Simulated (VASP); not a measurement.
# TiTe (Pm-3m) in VASP: notebook

TiTe is run at these levels: PBEsol; tasks: single point.

Everything below comes from runs of VASP 6.6.1. Logs are shortened: lines on timing, memory, paths and dates and some standing lists are left out, and cuts for length are marked.

## (1) The cell of the first run

The structure is cubic, space group Pm-3m (No. 221). The conventional cell has a = 3.631 Å, b = 3.631 Å, c = 3.631 Å, α = 90.00°, β = 90.00°, γ = 90.00°. Ti (site symmetry m-3m) has 8 Te at 3.14 Å and 6 Ti at 3.63 Å within 4.1 Å. Within 4.1 Å of Te (site symmetry m-3m) lie 8 Ti at 3.14 Å and 6 Te at 3.63 Å.

## (2) Single point, PBEsol

Input file INCAR:

```
SYSTEM = TiTe
  ALGO = Normal
  EDIFF = 1E-6
  ENCUT = 500
  GGA = PS
  GGA_COMPAT = .False.
  ISIF = 2
  ISMEAR = -1
  LASPH = .True.
  LCHARG = .False.
  LREAL = .False.
  LWAVE = .False.
  NBANDS = 16
  NELM = 120
  PREC = Accurate
  SIGMA = 0.05
```

Input file KPOINTS:

```
k-points
0
Gamma
  7 7 7
  0 0 0
```

Input file POSCAR:

```
TiTe
1.0
    3.6310931200      0.0000000000      0.0000000000
    0.0000000000      3.6310931200      0.0000000000
    0.0000000000      0.0000000000      3.6310931200
Ti Te
1 1
Direct
    0.0000000000      0.0000000000      0.0000000000
    0.5000000000      0.5000000000      0.5000000000
```

Potentials or basis: VASP PAW PBE potentials, release 64 (Ti_sv, Te).

Run with:

```bash
cat potpaw_PBE.64/Ti_sv/POTCAR potpaw_PBE.64/Te/POTCAR > POTCAR
mpirun -np 1 vasp_std > vasp.out
```

OUTCAR:

```text
SYSTEM = TiTe
   EDIFF = 1E-6
   ENCUT = 500
   GGA = PS
   ISIF = 2
   ISMEAR = -1
   LASPH = .True.
   LREAL = .False.
   NELM = 120
   PREC = Accurate

 ion  position               nearest neighbor table
   1  0.000  0.000  0.000-   2 3.14   2 3.14   2 3.14   2 3.14   2 3.14   2 3.14   2 3.14   2 3.14

   2  0.500  0.500  0.500-   1 3.14   1 3.14   1 3.14   1 3.14   1 3.14   1 3.14   1 3.14   1 3.14

  LATTYP: Found a simple cubic cell.
 ALAT       =     3.6310931200

  Lattice vectors:

 A1 = (   3.6310931200,   0.0000000000,   0.0000000000)
 A2 = (   0.0000000000,   3.6310931200,   0.0000000000)
 A3 = (   0.0000000000,   0.0000000000,   3.6310931200)

Analysis of symmetry for initial positions (statically):
=====================================================================
 Subroutine PRICEL returns:
 Original cell was already a primitive cell.

 Routine SETGRP: Setting up the symmetry group for a
 simple cubic supercell.

 Subroutine GETGRP returns: Found 48 space group operations
 (whereof 48 operations were pure point group operations)
 out of a pool of 48 trial point group operations.

The static configuration has the point symmetry O_h .

Analysis of symmetry for dynamics (positions and initial velocities):
=====================================================================
 Subroutine PRICEL returns:
 Original cell was already a primitive cell.

 Routine SETGRP: Setting up the symmetry group for a
 simple cubic supercell.

 Subroutine GETGRP returns: Found 48 space group operations
 (whereof 48 operations were pure point group operations)
 out of a pool of 48 trial point group operations.

The dynamic configuration has the point symmetry O_h .

 Subroutine INISYM returns: Found 48 space group operations
 (whereof 48 operations are pure point group operations),
 and found     1 'primitive' translations

----------------------------------------------------------------------------------------

                                     Primitive cell

  volume of cell :      47.8754

  direct lattice vectors                    reciprocal lattice vectors
     3.631093120  0.000000000  0.000000000     0.275399161  0.000000000  0.000000000
     0.000000000  3.631093120  0.000000000     0.000000000  0.275399161  0.000000000
     0.000000000  0.000000000  3.631093120     0.000000000  0.000000000  0.275399161

  length of vectors
     3.631093120  3.631093120  3.631093120     0.275399161  0.275399161  0.275399161

  position of ions in fractional coordinates (direct lattice)
     0.000000000  0.000000000  0.000000000
     0.500000000  0.500000000  0.500000000

  ion indices of the primitive-cell ions
   primitive index   ion index
                 1           1
                 2           2

----------------------------------------------------------------------------------------

 KPOINTS: k-points

Automatic generation of k-mesh.
 Grid dimensions read from file:
 generate k-points for:    7    7    7

 Generating k-lattice:

  Cartesian coordinates                     Fractional coordinates (reciprocal lattice)
     0.039342737  0.000000000  0.000000000     0.142857143  0.000000000  0.000000000
     0.000000000  0.039342737  0.000000000     0.000000000  0.142857143  0.000000000
     0.000000000  0.000000000  0.039342737     0.000000000  0.000000000  0.142857143

  Length of vectors
     0.039342737  0.039342737  0.039342737

  Shift w.r.t. Gamma in fractional coordinates (k-lattice)
     0.000000000  0.000000000  0.000000000

 Subroutine IBZKPT returns following result:
 ===========================================

 Found     20 irreducible k-points:

 Following reciprocal coordinates:
            Coordinates               Weight
  0.000000  0.000000  0.000000      1.000000
  0.142857  0.000000  0.000000      6.000000
  0.285714  0.000000  0.000000      6.000000
  0.428571  0.000000  0.000000      6.000000
  0.142857  0.142857  0.000000     12.000000
  0.285714  0.142857  0.000000     24.000000
[... 12 lines left out ...]
  0.428571  0.428571  0.285714     24.000000
  0.428571  0.428571  0.428571      8.000000
   k-points           NKPTS =     20   k-points in BZ     NKDIM =     20   number of bands    NBANDS=     16
   number of dos      NEDOS =    301   number of ions     NIONS =      2
   total plane-waves  NPLWV =  21952
   dimension x,y,z NGX =    28 NGY =   28 NGZ =   28
   dimension x,y,z NGXF=    56 NGYF=   56 NGZF=   56
   ions per type =               1   1
   NGX,Y,Z   is equivalent  to a cutoff of  12.82, 12.82, 12.82 a.u.
   NGXF,Y,Z  is equivalent  to a cutoff of  25.64, 25.64, 25.64 a.u.
 SYSTEM =  TiTe
   PREC   = accura    normal or accurate (medium, high low for compatibility)
   ISTART =      0    job   : 0-new  1-cont  2-samecut
   ICHARG =      2    charge: 1-file 2-atom 10-const
   ISPIN  =      1    spin polarized calculation?
   LNONCOLLINEAR =      F non collinear calculations
   LSORBIT =      F    spin-orbit coupling
   LASPH  =      T    aspherical Exc in radial PAW
   ENCUT  =  500.0 eV  36.75 Ry    6.06 a.u.   6.62  6.62  6.62*2*pi/ulx,y,z
   NELM   =    120;   NELMIN=  2; NELMDL= -5     # of ELM steps
   EDIFF  = 0.1E-05   stopping-criterion for ELM
   LREAL  =      F    real-space projection
   EDIFFG = 0.1E-04   stopping-criterion for IOM
   NSW    =      0    number of steps for IOM
   IBRION =     -1    ionic relax: 0-MD 1-quasi-New 2-CG
   NFREE  =      0    steps in history (QN), initial steepest desc. (CG)
   ISIF   =      2    stress and relaxation
   ISYM   =      2    0-nonsym 1-usesym 2-fastsym
   POTIM  = 0.5000    time-step for ionic-motion
   TEBEG  =    0.0;   TEEND  =   0.0 temperature during run
   PSTRESS=    0.0 pullay stress
   NELECT =      18.0000    total number of electrons
   NUPDOWN=      -1.0000    fix difference up-down
   EMIN   =  10.00;   EMAX   =-10.00  energy-range for DOS
   EFERMI =   0.00;   METHOD = LEGACY
   ISMEAR =    -1;   SIGMA  =   0.05  broadening in eV -4-tet -1-fermi 0-gaus
   EFERMI_NEDOS =   21; number of points for ismear=-14 and -15
   IALGO  =     38    algorithm
   IMIX   =      4    mixing-type and parameters
     AMIX     =   0.40;   BMIX     =  1.00
     AMIX_MAG =   1.60;   BMIX_MAG =  1.00
  volume/ion in A,a.u.               =      23.94       161.54
  Fermi-wavevector in a.u.,A,eV,Ry     =   1.181576  2.232855 18.995387  1.396122
  Thomas-Fermi vector in A             =   2.317847
   LORBIT       =      0    0 simple, 1 ext, 2 COOP (PROOUT), +10 PAW based schemes
   GGA     = PS    functional components
   LHFCALC =     F    Hartree Fock is set to
   AEXX    =    0.0000 exact exchange contribution
   IVDW    =     0    specifies the selected vdW correction
   LEPSILON=     F    determine dielectric tensor
   LRPA    =     F    only Hartree local field effects (RPA)
 non-spin polarized calculation
  energy-cutoff  :      500.00
  volume of cell :       47.88
 maximum number of plane-waves:      1235
 NGX is ok and might be reduce to    28
   NGX = 13   NGY = 13   NGZ = 13

 number of electron      17.9999999 magnetization

 Free energy of the ion-electron system (eV)
  ---------------------------------------------------
  ext. energy  EPLUGINS =         0.00000000
  ---------------------------------------------------
  free energy    TOTEN  =       -12.40897452 eV

  energy without entropy =      -12.39311465  energy(sigma->0) =      -12.40104459

 E-fermi :   8.0294     XC(G=0): -10.5490

 val. band max:        7.9990414697   @ k =   0.4286   0.2857   0.2857
 cond. band min:       8.0403083630   @ k =   0.4286   0.2857   0.2857
 fundamental gap:      0.0412668932
 Fermi energy:         8.0293712339

 k-point     1 :       0.0000    0.0000    0.0000
  band No.  band energies     occupation
      1     -49.3930      2.00000
      2     -25.7204      2.00000
      3     -25.7204      2.00000
      4     -25.7204      2.00000
      5      -4.9762      2.00000
      6       6.9345      2.00000
[... 8 lines left out ...]
     15      14.3780      0.00000
     16      14.3780      0.00000

 k-point     2 :       0.1429    0.0000    0.0000
  band No.  band energies     occupation
      1     -49.3926      2.00000
      2     -25.7278      2.00000
      3     -25.7198      2.00000
      4     -25.7198      2.00000
      5      -4.8099      2.00000
      6       5.0843      2.00000
[... 8 lines left out ...]
     15      14.2022      0.00000
     16      15.1179      0.00000

 k-point     3 :       0.2857    0.0000    0.0000
  band No.  band energies     occupation
      1     -49.3916      2.00000
      2     -25.7442      2.00000
      3     -25.7182      2.00000
      4     -25.7182      2.00000
      5      -4.3747      2.00000
      6       3.0976      2.00000
[... 8 lines left out ...]
     15      13.7666      0.00000
     16      16.2579      0.00000

 k-point     4 :       0.4286    0.0000    0.0000
  band No.  band energies     occupation
      1     -49.3908      2.00000
      2     -25.7572      2.00000
      3     -25.7170      2.00000
      4     -25.7170      2.00000
      5      -3.9289      2.00000
      6       1.8145      2.00000
[... 8 lines left out ...]
     15      13.3789      0.00000
     16      14.8526      0.00000
[... 248 lines left out ...]
 k-point    18 :       0.4286    0.2857    0.2857
  band No.  band energies     occupation
      1     -49.3881      2.00000
      2     -25.7512      2.00000
      3     -25.7378      2.00000
      4     -25.7368      2.00000
      5      -2.9934      2.00000
      6       3.0998      2.00000
[... 8 lines left out ...]
     15      12.1478      0.00000
     16      13.3941      0.00000

 k-point    19 :       0.4286    0.4286    0.2857
  band No.  band energies     occupation
      1     -49.3873      2.00000
      2     -25.7496      2.00000
      3     -25.7494      2.00000
      4     -25.7359      2.00000
      5      -2.6419      2.00000
      6       3.4250      2.00000
[... 8 lines left out ...]
     15      12.2801      0.00000
     16      12.5543      0.00000

 k-point    20 :       0.4286    0.4286    0.4286
  band No.  band energies     occupation
      1     -49.3866      2.00000
      2     -25.7481      2.00000
      3     -25.7478      2.00000
      4     -25.7478      2.00000
      5      -2.2464      2.00000
      6       3.4921      2.00000
[... 8 lines left out ...]
     15      11.0239      0.00000
     16      11.1861      0.00000

------------------------ aborting loop because EDIFF is reached ----------------------------------------

  FORCE on cell =-STRESS in cart. coord.  units (eV):
  Direction    XX          YY          ZZ          XY          YZ          ZX
  --------------------------------------------------------------------------------------
  -------------------------------------------------------------------------------------
  Total       -4.2356121     -4.2356121     -4.2356121      0.0000000     -0.0000000      0.0000000
  in kB     -141.7472364   -141.7472364   -141.7472364      0.0000000     -0.0000000      0.0000000
  external PRESSURE =    -141.7472364 kB  Pullay stress =       0.0000000 kB

 VOLUME and BASIS-vectors are now :
 -----------------------------------------------------------------------------
  energy-cutoff  :      500.00
  volume of cell :       47.88
      direct lattice vectors                 reciprocal lattice vectors
     3.631093120  0.000000000  0.000000000     0.275399161  0.000000000  0.000000000
     0.000000000  3.631093120  0.000000000     0.000000000  0.275399161  0.000000000
     0.000000000  0.000000000  3.631093120     0.000000000  0.000000000  0.275399161

 POSITION                                       TOTAL-FORCE (eV/Angst)
 -----------------------------------------------------------------------------------
      0.00000      0.00000      0.00000         0.000000      0.000000      0.000000
      1.81555      1.81555      1.81555         0.000000      0.000000      0.000000
 -----------------------------------------------------------------------------------
    total drift:                               -0.000000      0.000000     -0.000000

  FREE ENERGIE OF THE ION-ELECTRON SYSTEM (eV)
  ---------------------------------------------------
  free  energy   TOTEN  =       -12.4089745221 eV

  energy  without entropy=      -12.3931146520  energy(sigma->0) =      -12.40104459
```

It took 18 s on 1 thread of Intel Xeon (Emerald Rapids), shared host; peak memory 0.16 GiB.

What came out:

```
Free energy            : -12.4090 eV
Pressure               : -14.2 GPa
Band gap on the k mesh : zero (bands 9 and 10 overlap by 1.74 eV)
```

Levels at points of the mesh, in eV from the Fermi level:
```tsv
k point	band 6	band 7	band 8	band 9	band 10	band 11	band 12	band 13
(0.00, 0.00, 0.00)	-1.09	-1.09	-1.09	-1.08	-1.08	0.83	0.83	0.83
```

Caveat: the cell stands under tension; the PAW data sets were made with another functional, which shifts forces and pressure a little; spin-orbit coupling is left out, which moves the levels of the heavy elements.

(Part 1 of 2 ends here.)

The gap in the log of VASP goes by the Fermi energy; the results here count the filled bands.